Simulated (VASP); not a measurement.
# Y (Im-3m) in VASP: a series of runs

The runs below take Y through single point, with r2SCAN.

Program: VASP 6.6.1. These are calculated values, not measurements. Logs are shortened: lines on timing, memory, paths and dates and some standing lists are left out, and cuts for length are marked.

### 1 The cell of the first run

It takes space group Im-3m (No. 229, cubic). The conventional cell has a = 4.066 Å, b = 4.066 Å, c = 4.066 Å, α = 90.00°, β = 90.00°, γ = 90.00°. Within 4.6 Å of Y (site symmetry m-3m) lie 14 Y at 3.52 to 4.07 Å.

This isn't the form of Y at room conditions, which is hcp.

### 2 Single point, r2SCAN (33.62 Å³/atom)

POSCAR reads:

```
Y
1.0
   -2.0331082528      2.0331082528      2.0331082528
    2.0331082528     -2.0331082528      2.0331082528
    2.0331082528      2.0331082528     -2.0331082528
Y
1
Direct
    0.0000000000      0.0000000000      0.0000000000
```

INCAR.step1 reads:

```
SYSTEM = Y
  ALGO = Normal
  EDIFF = 1E-5
  ENCUT = 550
  GGA = PE
  GGA_COMPAT = .False.
  ISMEAR = 0
  LASPH = .True.
  LCHARG = .False.
  LREAL = .False.
  LWAVE = .True.
  NBANDS = 12
  NELM = 120
  PREC = Accurate
  SIGMA = 0.05
```

INCAR.step2 reads:

```
SYSTEM = Y
  ALGO = Normal
  EDIFF = 1E-6
  ENCUT = 550
  GGA_COMPAT = .False.
  ISIF = 2
  ISMEAR = 0
  ISTART = 1
  LASPH = .True.
  LCHARG = .True.
  LELF = .True.
  LMIXTAU = .True.
  LREAL = .False.
  LVHAR = .True.
  LWAVE = .False.
  METAGGA = R2SCAN
  NBANDS = 12
  NELM = 120
  PREC = Accurate
  SIGMA = 0.05
```

KPOINTS reads:

```
k-points
0
Gamma
  14 14 14
  0 0 0
```

Potentials or basis: VASP PAW PBE potentials, release 64 (Y_sv).

Launch:

```
> cat potpaw_PBE.64/Y_sv/POTCAR > POTCAR
> cp INCAR.step1 INCAR
> mpirun -np 1 vasp_std > vasp.out
> cp INCAR.step2 INCAR
> mpirun -np 1 vasp_std > vasp.out
```

OUTCAR:

```text
SYSTEM = Y
   EDIFF = 1E-6
   ENCUT = 550
   ISIF = 2
   ISMEAR = 0
   ISTART = 1
   LASPH = .True.
   LREAL = .False.
   METAGGA = R2SCAN
   NELM = 120
   PREC = Accurate

 ion  position               nearest neighbor table
   1  0.000  0.000  0.000-

  LATTYP: Found a body centered cubic cell.
 ALAT       =     4.0662165056

  Lattice vectors:

 A1 = (  -2.0331082528,   2.0331082528,   2.0331082528)
 A2 = (   2.0331082528,  -2.0331082528,   2.0331082528)
 A3 = (   2.0331082528,   2.0331082528,  -2.0331082528)

Analysis of symmetry for initial positions (statically):
=====================================================================
 Subroutine PRICEL returns:
 Original cell was already a primitive cell.

 Routine SETGRP: Setting up the symmetry group for a
 body centered cubic supercell.

 Subroutine GETGRP returns: Found 48 space group operations
 (whereof 48 operations were pure point group operations)
 out of a pool of 48 trial point group operations.

The static configuration has the point symmetry O_h .

Analysis of symmetry for dynamics (positions and initial velocities):
=====================================================================
 Subroutine PRICEL returns:
 Original cell was already a primitive cell.

 Routine SETGRP: Setting up the symmetry group for a
 body centered cubic supercell.

 Subroutine GETGRP returns: Found 48 space group operations
 (whereof 48 operations were pure point group operations)
 out of a pool of 48 trial point group operations.

The dynamic configuration has the point symmetry O_h .

 Subroutine INISYM returns: Found 48 space group operations
 (whereof 48 operations are pure point group operations),
 and found     1 'primitive' translations

----------------------------------------------------------------------------------------

                                     Primitive cell

  volume of cell :      33.6156

  direct lattice vectors                    reciprocal lattice vectors
    -2.033108253  2.033108253  2.033108253     0.000000000  0.245928863  0.245928863
     2.033108253 -2.033108253  2.033108253     0.245928863  0.000000000  0.245928863
     2.033108253  2.033108253 -2.033108253     0.245928863  0.245928863  0.000000000

  length of vectors
     3.521446791  3.521446791  3.521446791     0.347795933  0.347795933  0.347795933

  position of ions in fractional coordinates (direct lattice)
[... 83 lines left out ...]
   ISIF   =      2    stress and relaxation
   ISYM   =      2    0-nonsym 1-usesym 2-fastsym
   POTIM  = 0.5000    time-step for ionic-motion
   TEBEG  =    0.0;   TEEND  =   0.0 temperature during run
   PSTRESS=    0.0 pullay stress
   NELECT =      11.0000    total number of electrons
   NUPDOWN=      -1.0000    fix difference up-down
   EMIN   =  10.00;   EMAX   =-10.00  energy-range for DOS
   EFERMI =   0.00;   METHOD = LEGACY
   ISMEAR =     0;   SIGMA  =   0.05  broadening in eV -4-tet -1-fermi 0-gaus
   EFERMI_NEDOS =   21; number of points for ismear=-14 and -15
   IALGO  =     38    algorithm
   IMIX   =      4    mixing-type and parameters
     AMIX     =   0.40;   BMIX     =  1.00
     AMIX_MAG =   1.60;   BMIX_MAG =  1.00
  volume/ion in A,a.u.               =      33.62       226.85
  Fermi-wavevector in a.u.,A,eV,Ry     =   1.128128  2.131854 17.315779  1.272674
  Thomas-Fermi vector in A             =   2.264817
   LORBIT       =      0    0 simple, 1 ext, 2 COOP (PROOUT), +10 PAW based schemes
   METAGGA = R2SCAN    functional components
   LHFCALC =     F    Hartree Fock is set to
   AEXX    =    0.0000 exact exchange contribution
   IVDW    =     0    specifies the selected vdW correction
   LEPSILON=     F    determine dielectric tensor
   LRPA    =     F    only Hartree local field effects (RPA)
 non-spin polarized calculation
 Gauss-broadening in eV      SIGMA  =   0.05
  energy-cutoff  :      550.00
  volume of cell :       33.62
 maximum number of plane-waves:      1000
   NGX = 13   NGY = 13   NGZ = 13

 number of electron      11.0000000 magnetization

 Free energy of the ion-electron system (eV)
  ---------------------------------------------------
  ext. energy  EPLUGINS =         0.00000000
  ---------------------------------------------------
  free energy    TOTEN  =       -20.17526647 eV

  energy without entropy =      -20.17219803  energy(sigma->0) =      -20.17373225

 E-fermi :   3.0721     XC(G=0):  -9.9634

 val. band max:        3.0672722853   @ k =   0.3571   0.1429   0.1429
 cond. band min:       3.0835101926   @ k =   0.2857   0.1429   0.1429
 fundamental gap:      0.0162379073
 Fermi energy:         3.0721480954

 k-point     1 :       0.0000    0.0000    0.0000
  band No.  band energies     occupation
      1     -41.3825      2.00000
      2     -20.4309      2.00000
      3     -20.4309      2.00000
      4     -20.4309      2.00000
      5      -1.9304      2.00000
      6       5.0316      0.00000
      7       5.0316      0.00000
      8       5.0316      0.00000
      9       6.8332      0.00000
     10       6.8332      0.00000
     11      13.6809      0.00000
     12      13.6809      0.00000
[... 331 lines left out ...]
 k-point    24 :       0.3571    0.2857    0.0000
  band No.  band energies     occupation
      1     -41.3098      2.00000
      2     -20.8299      2.00000
      3     -20.7486      2.00000
      4     -20.4948      2.00000
      5       2.3831      2.00000
      6       2.9202      1.99998
      7       2.9784      1.99196
      8       6.9870      0.00000
      9       7.3072      0.00000
     10       9.7411      0.00000
     11      10.6549      0.00000
     12      11.6672      0.00000

 [... further k-points ...]

------------------------ aborting loop because EDIFF is reached ----------------------------------------

  FORCE on cell =-STRESS in cart. coord.  units (eV):
  Direction    XX          YY          ZZ          XY          YZ          ZX
  --------------------------------------------------------------------------------------
  -------------------------------------------------------------------------------------
  Total        0.0197773      0.0197773      0.0197773     -0.0000000      0.0000000     -0.0000000
  in kB        0.9426180      0.9426180      0.9426180     -0.0000000      0.0000000     -0.0000000
  external PRESSURE =       0.9426180 kB  Pullay stress =       0.0000000 kB

 VOLUME and BASIS-vectors are now :
 -----------------------------------------------------------------------------
  energy-cutoff  :      550.00
  volume of cell :       33.62
      direct lattice vectors                 reciprocal lattice vectors
    -2.033108253  2.033108253  2.033108253     0.000000000  0.245928863  0.245928863
     2.033108253 -2.033108253  2.033108253     0.245928863  0.000000000  0.245928863
     2.033108253  2.033108253 -2.033108253     0.245928863  0.245928863  0.000000000

 POSITION                                       TOTAL-FORCE (eV/Angst)
 -----------------------------------------------------------------------------------
      0.00000      0.00000      0.00000         0.000000      0.000000      0.000000
 -----------------------------------------------------------------------------------
    total drift:                               -0.000000     -0.000000     -0.000000

  FREE ENERGIE OF THE ION-ELECTRON SYSTEM (eV)
  ---------------------------------------------------
  free  energy   TOTEN  =       -20.1752664653 eV

  energy  without entropy=      -20.1721980333  energy(sigma->0) =      -20.17373225
```

OSZICAR.step1:

```text
N       E                     dE             d eps       ncg     rms          rms(c)
DAV:   1     0.254280387649E+02    0.25428E+02   -0.56065E+03  2504   0.853E+02
DAV:   2    -0.520172067332E+01   -0.30630E+02   -0.29855E+02  3060   0.171E+02
DAV:   3    -0.650681625053E+01   -0.13051E+01   -0.12828E+01  3532   0.220E+01
DAV:   4    -0.653962073779E+01   -0.32804E-01   -0.32781E-01  2892   0.335E+00
DAV:   5    -0.654006131988E+01   -0.44058E-03   -0.44056E-03  3236   0.323E-01    0.238E+01
DAV:   6    -0.635300726312E+01    0.18705E+00   -0.20385E-01  2680   0.306E+00    0.145E+01
DAV:   7    -0.631267733235E+01    0.40330E-01   -0.30536E-01  2936   0.367E+00    0.110E+00
DAV:   8    -0.630900395378E+01    0.36734E-02   -0.39639E-02  2888   0.156E+00    0.189E-01
DAV:   9    -0.630871742384E+01    0.28653E-03   -0.89291E-04  2944   0.257E-01    0.102E-01
DAV:  10    -0.630866112711E+01    0.56297E-04   -0.23929E-04  2816   0.129E-01    0.332E-02
DAV:  11    -0.630866305129E+01   -0.19242E-05   -0.28602E-05  2752   0.443E-02
   1 F= -.63086631E+01 E0= -.63070004E+01  d E =-.332529E-02
```

It took 3.8 min on 1 thread of Intel Xeon 8481C, shared host; peak memory 0.21 GiB.

Results:

```
Free energy            : -20.1753 eV
Pressure               : 0.1 GPa
Band gap on the k mesh : zero (an odd number of electrons rules out a gap without spin polarisation)
```

Levels at points of the mesh, in eV from the Fermi level:
```csv
k point,band 1,band 2,band 3,band 4,band 5,band 6,band 7,band 8,band 9,band 10
"(0.00, 0.00, 0.00)",-44.45,-23.50,-23.50,-23.50,-5.00,1.96,1.96,1.96,3.76,3.76
"(0.50, 0.00, 0.00)",-44.39,-24.03,-23.67,-23.51,-1.99,0.38,0.52,3.75,4.37,6.05
"(0.50, 0.50, 0.50)",-44.34,-23.86,-23.86,-23.86,-1.53,-1.53,5.51,5.51,5.51,5.59
```

Caveat: the PAW data sets were made with another functional, which shifts forces and pressure a little.

(Part 1 of 2 ends here.)
